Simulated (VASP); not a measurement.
# SrAlO (P4/nmm) in VASP: further runs

SrAlO is run at these levels: PBE; tasks: single point.

Everything below comes from runs of VASP 6.6.1. Logs are shortened: lines on timing, memory, paths and dates and some standing lists are left out, and cuts for length are marked.

## Step 1: The cell of the first run

The structure is tetragonal, space group P4/nmm (No. 129). Conventional cell: a = 4.171 Å, b = 4.171 Å, c = 9.278 Å, α = 90.00°, β = 90.00°, γ = 90.00°. Sr (site symmetry 4mm) has 4 O at 2.35 Å within 3.1 Å. Al (site symmetry 4mm) has 4 Al at 2.96 Å and 1 Sr at 3.70 Å within 3.9 Å. O (site symmetry -4m2) has 4 Sr at 2.35 Å and 4 O at 2.95 Å within 3.1 Å.

The cell was generated, and may not be a known phase.

## Step 2: Single point, PBE

The input, INCAR:

```
ALGO = Normal
EDIFF = 1E-6
ENCUT = 600
GGA = PE
GGA_COMPAT = False
ISIF = 2
ISMEAR = 0
LASPH = True
LCHARG = False
LREAL = False
LWAVE = False
NBANDS = 28
NELM = 120
PREC = Accurate
SIGMA = 0.2
```

The input, KPOINTS:

```
k-points
0
Gamma
  5 5 2
```

The input, POSCAR:

```
SrAlO
1.0
    4.1709906763      0.0000000000      0.0000000000
    0.0000000000      4.1709906763      0.0000000000
    0.0000000000      0.0000000000      9.2779579131
Sr Al O
2 2 2
Direct
    0.0000000000      0.5000000000      0.8826117363
    0.5000000000      0.0000000000      0.1173882637
    0.5000000000      0.0000000000      0.5157720517
    0.0000000000      0.5000000000      0.4842279483
    0.0000000000      0.0000000000      0.0000000000
    0.5000000000      0.5000000000      0.0000000000
```

Potentials or basis: VASP PAW PBE potentials, release 64 (Sr_sv, Al, O).

Launch:

```sh
> cat potpaw_PBE.64/Sr_sv/POTCAR potpaw_PBE.64/Al/POTCAR potpaw_PBE.64/O/POTCAR > POTCAR
> mpirun -np 1 vasp_std > vasp.out
```

OUTCAR:

```text
EDIFF = 1E-6
   ENCUT = 600
   GGA = PE
   ISIF = 2
   ISMEAR = 0
   LASPH = True
   LREAL = False
   NELM = 120
   PREC = Accurate

 ion  position               nearest neighbor table
   1  0.000  0.500  0.883-   5 2.35   6 2.35   5 2.35   6 2.35   2 3.67   2 3.67   2 3.67   2 3.67
                             4 3.70
   2  0.500  0.000  0.117-   5 2.35   6 2.35   6 2.35   5 2.35   1 3.67   1 3.67   1 3.67   1 3.67
                             3 3.70
   3  0.500  0.000  0.516-   4 2.96   4 2.96   4 2.96   4 2.96   2 3.70
   4  0.000  0.500  0.484-   3 2.96   3 2.96   3 2.96   3 2.96   1 3.70
   5  0.000  0.000  0.000-   1 2.35   2 2.35   1 2.35   2 2.35
   6  0.500  0.500  0.000-   1 2.35   2 2.35   2 2.35   1 2.35

  LATTYP: Found a simple tetragonal cell.
 ALAT       =     4.1709906763
 C/A-ratio  =     2.2244014991

  Lattice vectors:

 A1 = (   4.1709906763,   0.0000000000,   0.0000000000)
 A2 = (   0.0000000000,   4.1709906763,   0.0000000000)
 A3 = (   0.0000000000,   0.0000000000,   9.2779579131)

Analysis of symmetry for initial positions (statically):
=====================================================================
 Subroutine PRICEL returns:
 Original cell was already a primitive cell.

 Routine SETGRP: Setting up the symmetry group for a
 simple tetragonal supercell.

 Subroutine GETGRP returns: Found 16 space group operations
 (whereof  8 operations were pure point group operations)
 out of a pool of 16 trial point group operations.

The static configuration has the point symmetry D_2d.
 The point group associated with its full space group is D_4h.

Analysis of symmetry for dynamics (positions and initial velocities):
=====================================================================
 Subroutine PRICEL returns:
 Original cell was already a primitive cell.

 Routine SETGRP: Setting up the symmetry group for a
 simple tetragonal supercell.

 Subroutine GETGRP returns: Found 16 space group operations
 (whereof  8 operations were pure point group operations)
 out of a pool of 16 trial point group operations.

The dynamic configuration has the point symmetry D_2d.
 The point group associated with its full space group is D_4h.

 Subroutine INISYM returns: Found 16 space group operations
 (whereof  8 operations are pure point group operations),
 and found     1 'primitive' translations

----------------------------------------------------------------------------------------

                                     Primitive cell

  volume of cell :     161.4101

  direct lattice vectors                    reciprocal lattice vectors
     4.170990676  0.000000000  0.000000000     0.239751195  0.000000000  0.000000000
     0.000000000  4.170990676  0.000000000     0.000000000  0.239751195  0.000000000
     0.000000000  0.000000000  9.277957913     0.000000000  0.000000000  0.107782338

  length of vectors
     4.170990676  4.170990676  9.277957913     0.239751195  0.239751195  0.107782338

  position of ions in fractional coordinates (direct lattice)
     0.000000000  0.500000000  0.882611736
     0.500000000  0.000000000  0.117388264
     0.500000000  0.000000000  0.515772052
     0.000000000  0.500000000  0.484227948
     0.000000000  0.000000000  0.000000000
     0.500000000  0.500000000  0.000000000

  ion indices of the primitive-cell ions
   primitive index   ion index
                 1           1
                 2           2
                 3           3
                 4           4
                 5           5
                 6           6

----------------------------------------------------------------------------------------

 KPOINTS: k-points

Automatic generation of k-mesh.
 Grid dimensions read from file:
 generate k-points for:    5    5    2

 Generating k-lattice:

  Cartesian coordinates                     Fractional coordinates (reciprocal lattice)
     0.047950239  0.000000000  0.000000000     0.200000000  0.000000000  0.000000000
     0.000000000  0.047950239  0.000000000     0.000000000  0.200000000  0.000000000
     0.000000000  0.000000000  0.053891169     0.000000000  0.000000000  0.500000000

  Length of vectors
     0.047950239  0.047950239  0.053891169

  Shift w.r.t. Gamma in fractional coordinates (k-lattice)
     0.000000000  0.000000000  0.000000000

 Subroutine IBZKPT returns following result:
 ===========================================

 Found     12 irreducible k-points:

 Following reciprocal coordinates:
            Coordinates               Weight
  0.000000  0.000000  0.000000      1.000000
  0.200000  0.000000  0.000000      4.000000
  0.400000  0.000000  0.000000      4.000000
  0.200000  0.200000  0.000000      4.000000
  0.400000  0.200000  0.000000      8.000000
  0.400000  0.400000  0.000000      4.000000
  0.000000  0.000000  0.500000      1.000000
  0.200000  0.000000  0.500000      4.000000
  0.400000  0.000000  0.500000      4.000000
  0.200000  0.200000  0.500000      4.000000
  0.400000  0.200000  0.500000      8.000000
  0.400000  0.400000  0.500000      4.000000
   k-points           NKPTS =     12   k-points in BZ     NKDIM =     12   number of bands    NBANDS=     28
   number of dos      NEDOS =    301   number of ions     NIONS =      6
   total plane-waves  NPLWV = 103680
   dimension x,y,z NGX =    36 NGY =   36 NGZ =   80
   dimension x,y,z NGXF=    72 NGYF=   72 NGZF=  160
   ions per type =               2   2   2
   NGX,Y,Z   is equivalent  to a cutoff of  14.35, 14.35, 14.33 a.u.
   NGXF,Y,Z  is equivalent  to a cutoff of  28.70, 28.70, 28.67 a.u.
 SYSTEM =  unknown system
   PREC   = accura    normal or accurate (medium, high low for compatibility)
   ISTART =      0    job   : 0-new  1-cont  2-samecut
   ICHARG =      2    charge: 1-file 2-atom 10-const
   ISPIN  =      1    spin polarized calculation?
   LNONCOLLINEAR =      F non collinear calculations
   LSORBIT =      F    spin-orbit coupling
   LASPH  =      T    aspherical Exc in radial PAW
   ENCUT  =  600.0 eV  44.10 Ry    6.64 a.u.   8.33  8.33 18.53*2*pi/ulx,y,z
   NELM   =    120;   NELMIN=  2; NELMDL= -5     # of ELM steps
   EDIFF  = 0.1E-05   stopping-criterion for ELM
   LREAL  =      F    real-space projection
   EDIFFG = 0.1E-04   stopping-criterion for IOM
   NSW    =      0    number of steps for IOM
   IBRION =     -1    ionic relax: 0-MD 1-quasi-New 2-CG
   NFREE  =      0    steps in history (QN), initial steepest desc. (CG)
   ISIF   =      2    stress and relaxation
   ISYM   =      2    0-nonsym 1-usesym 2-fastsym
   POTIM  = 0.5000    time-step for ionic-motion
   TEBEG  =    0.0;   TEEND  =   0.0 temperature during run
   PSTRESS=    0.0 pullay stress
   NELECT =      38.0000    total number of electrons
   NUPDOWN=      -1.0000    fix difference up-down
   EMIN   =  10.00;   EMAX   =-10.00  energy-range for DOS
   EFERMI =   0.00;   METHOD = LEGACY
   ISMEAR =     0;   SIGMA  =   0.20  broadening in eV -4-tet -1-fermi 0-gaus
   EFERMI_NEDOS =   21; number of points for ismear=-14 and -15
   IALGO  =     38    algorithm
   IMIX   =      4    mixing-type and parameters
     AMIX     =   0.40;   BMIX     =  1.00
     AMIX_MAG =   1.60;   BMIX_MAG =  1.00
  volume/ion in A,a.u.               =      26.90       181.54
  Fermi-wavevector in a.u.,A,eV,Ry     =   1.010863  1.910255 13.903039  1.021845
  Thomas-Fermi vector in A             =   2.143878
   LORBIT       =      0    0 simple, 1 ext, 2 COOP (PROOUT), +10 PAW based schemes
   GGA     = PE    functional components
   LHFCALC =     F    Hartree Fock is set to
   AEXX    =    0.0000 exact exchange contribution
   IVDW    =     0    specifies the selected vdW correction
   LEPSILON=     F    determine dielectric tensor
   LRPA    =     F    only Hartree local field effects (RPA)
 non-spin polarized calculation
 Gauss-broadening in eV      SIGMA  =   0.20
  energy-cutoff  :      600.00
  volume of cell :      161.41
 maximum number of plane-waves:      5438
 NGX is ok and might be reduce to    36

 number of electron      38.0000000 magnetization

 Free energy of the ion-electron system (eV)
  ---------------------------------------------------
  ext. energy  EPLUGINS =         0.00000000
  ---------------------------------------------------
  free energy    TOTEN  =       -27.75641861 eV

  energy without entropy =      -27.63610270  energy(sigma->0) =      -27.69626065

 E-fermi :   1.1172     XC(G=0):  -7.9652

 val. band max:        1.0477114061   @ k =   0.4000   0.0000   0.5000
 cond. band min:       1.1485338174   @ k =   0.2000   0.2000   0.0000
 fundamental gap:      0.1008224113
 Fermi energy:         1.1172059082

 k-point     1 :       0.0000    0.0000    0.0000
  band No.  band energies     occupation
      1     -31.3871      2.00000
      2     -31.2830      2.00000
      3     -15.5931      2.00000
      4     -14.1612      2.00000
      5     -13.5951      2.00000
      6     -13.5951      2.00000
[... 20 lines left out ...]
     27       7.4935      0.00000
     28       8.1732      0.00000

 k-point     2 :       0.2000    0.0000    0.0000
  band No.  band energies     occupation
      1     -31.3723      2.00000
      2     -31.2879      2.00000
      3     -15.6520      2.00000
      4     -14.8385      2.00000
      5     -13.5587      2.00000
      6     -13.4616      2.00000
[... 20 lines left out ...]
     27       7.5102      0.00000
     28       7.7242      0.00000

 k-point     3 :       0.4000    0.0000    0.0000
  band No.  band energies     occupation
      1     -31.3382      2.00000
      2     -31.3059      2.00000
      3     -15.6898      2.00000
      4     -15.4531      2.00000
      5     -13.4686      2.00000
      6     -13.4493      2.00000
[... 244 lines left out ...]
      3     -15.7821      2.00000
      4     -15.6042      2.00000
      5     -13.6377      2.00000
      6     -13.5532      2.00000
[... 20 lines left out ...]
     27       7.1780      0.00000
     28       7.6876      0.00000

 k-point    12 :       0.4000    0.4000    0.5000
  band No.  band energies     occupation
      1     -31.3139      2.00000
      2     -31.3039      2.00000
      3     -15.9142      2.00000
      4     -15.8541      2.00000
      5     -13.6646      2.00000
      6     -13.6236      2.00000
[... 20 lines left out ...]
     27       6.8648      0.00000
     28       7.4739      0.00000

------------------------ aborting loop because EDIFF is reached ----------------------------------------

  FORCE on cell =-STRESS in cart. coord.  units (eV):
  Direction    XX          YY          ZZ          XY          YZ          ZX
  --------------------------------------------------------------------------------------
  -------------------------------------------------------------------------------------
  Total        0.3279466      0.3279466      0.5718546      0.0000000      0.0000000      0.0000000
  in kB        3.2552390      3.2552390      5.6763002      0.0000000      0.0000000      0.0000000
  external PRESSURE =       4.0622594 kB  Pullay stress =       0.0000000 kB

 VOLUME and BASIS-vectors are now :
 -----------------------------------------------------------------------------
  energy-cutoff  :      600.00
  volume of cell :      161.41
      direct lattice vectors                 reciprocal lattice vectors
     4.170990676  0.000000000  0.000000000     0.239751195  0.000000000  0.000000000
     0.000000000  4.170990676  0.000000000     0.000000000  0.239751195  0.000000000
     0.000000000  0.000000000  9.277957913     0.000000000  0.000000000  0.107782338

 POSITION                                       TOTAL-FORCE (eV/Angst)
 -----------------------------------------------------------------------------------
      0.00000      2.08550      8.18883         0.000000     -0.000000     -0.173009
      2.08550      0.00000      1.08912        -0.000000      0.000000      0.173009
      2.08550      0.00000      4.78531         0.000000     -0.000000     -0.002053
      0.00000      2.08550      4.49265         0.000000      0.000000      0.002053
      0.00000      0.00000      0.00000         0.000000      0.000000      0.000000
      2.08550      2.08550      0.00000         0.000000      0.000000      0.000000
 -----------------------------------------------------------------------------------
    total drift:                                0.000000      0.000000      0.000000

  FREE ENERGIE OF THE ION-ELECTRON SYSTEM (eV)
  ---------------------------------------------------
  free  energy   TOTEN  =       -27.7564186078 eV

  energy  without entropy=      -27.6361026989  energy(sigma->0) =      -27.69626065
```

Run time: 2.2 min. Hardware: 1 thread of Intel Xeon 8481C, shared host; peak memory 0.34 GiB.

What came out:

```yaml
Free_energy: -27.7564 eV
Pressure: 0.4 GPa
Largest_force: 0.173 eV/Å
Band_gap_on_the_k_mesh: zero (bands 19 and 20 overlap by 0.90 eV)
```

Forces on the atoms (eV/Å):
```
Sr   0.000  0.000 -0.173
Sr   0.000  0.000  0.173
Al   0.000  0.000 -0.002
Al   0.000  0.000  0.002
O    0.000  0.000  0.000
O    0.000  0.000  0.000
```

## Step 3: Single point, PBE

This run uses another cell than the first one, of 21.38 Å³/atom.

The input, INCAR:

```
PREC = Accurate
ENCUT = 600
EDIFF = 1E-6
ISMEAR = 0
SIGMA = 0.2
LREAL = False
LASPH = True
NELM = 120
ALGO = Normal
ISIF = 2
LWAVE = False
LCHARG = False
GGA = PE
NBANDS = 28
GGA_COMPAT = False
```

The input, KPOINTS:

```
Automatic mesh
0
Gamma
  4 4 2
```

The input, POSCAR:

```
SrAlO
1.0
    3.6528572336      0.0000000000      0.0000000000
    0.0000000000      3.6528572336      0.0000000000
    0.0000000000      0.0000000000      9.6130619609
Sr Al O
2 2 2
Direct
    0.5000000000      0.0000000000      0.6346642614
    0.0000000000      0.5000000000      0.3653357386
    0.5000000000      0.5000000000      0.0000000000
    0.0000000000      0.0000000000      0.0000000000
    0.5000000000      0.0000000000      0.3787111152
    0.0000000000      0.5000000000      0.6212888848
```

Potentials or basis: VASP PAW PBE potentials, release 64 (Sr_sv, Al, O).

Launch:

```sh
> cat potpaw_PBE.64/Sr_sv/POTCAR potpaw_PBE.64/Al/POTCAR potpaw_PBE.64/O/POTCAR > POTCAR
> mpirun -np 1 vasp_std > vasp.out
```

It took 58 s on 1 thread of Intel Xeon 8481C, shared host; peak memory 0.27 GiB.

It converged, with:

* Free energy: -29.1481 eV
* Pressure: 0.2 GPa
* Largest force: 0.074 eV/Å
* Band gap on the k mesh: zero (bands 19 and 20 overlap by 1.51 eV)

Forces on the atoms (eV/Å):
```
Sr   0.000  0.000  0.074
Sr   0.000  0.000 -0.074
Al   0.000  0.000  0.000
Al   0.000  0.000  0.000
O    0.000  0.000 -0.001
O    0.000  0.000  0.001
```

Stress tensor (GPa, compression positive):
```
0.05 0.00 0.00
0.00 0.05 0.00
0.00 0.00 0.58
```

Levels at points of the mesh, in eV from the Fermi level:
| k point | band 14 | band 15 | band 16 | band 17 | band 18 | band 19 | band 20 | band 21 | band 22 | band 23 |
| --- | --- | --- | --- | --- | --- | --- | --- | --- | --- | --- |
| (0.00, 0.00, 0.00) | -0.54 | -0.54 | -0.36 | -0.36 | -0.31 | 0.96 | 0.96 | 2.75 | 3.07 | 3.21 |
| (0.50, 0.00, 0.00) | -2.22 | -1.38 | -1.38 | -1.28 | -1.28 | 0.72 | 0.72 | 3.35 | 3.35 | 4.67 |
| (0.50, 0.50, 0.00) | -3.12 | -0.96 | -0.96 | -0.92 | -0.92 | -0.55 | -0.55 | 2.12 | 2.12 | 3.91 |
| (0.00, 0.00, 0.50) | -1.04 | -0.54 | -0.54 | -0.37 | -0.37 | 0.97 | 0.97 | 3.24 | 3.36 | 3.42 |
| (0.50, 0.00, 0.50) | -2.13 | -1.38 | -1.38 | -1.21 | -1.21 | 0.41 | 0.41 | 3.35 | 3.35 | 4.97 |
| (0.50, 0.50, 0.50) | -3.12 | -0.96 | -0.96 | -0.83 | -0.83 | -0.50 | -0.50 | 1.83 | 1.83 | 3.62 |

Caveat: the k points lie up to 0.43 Å⁻¹ apart, too coarse for converged energies and pressures of a metal.

The gap in the log of VASP goes by the Fermi energy; the results here count the filled bands.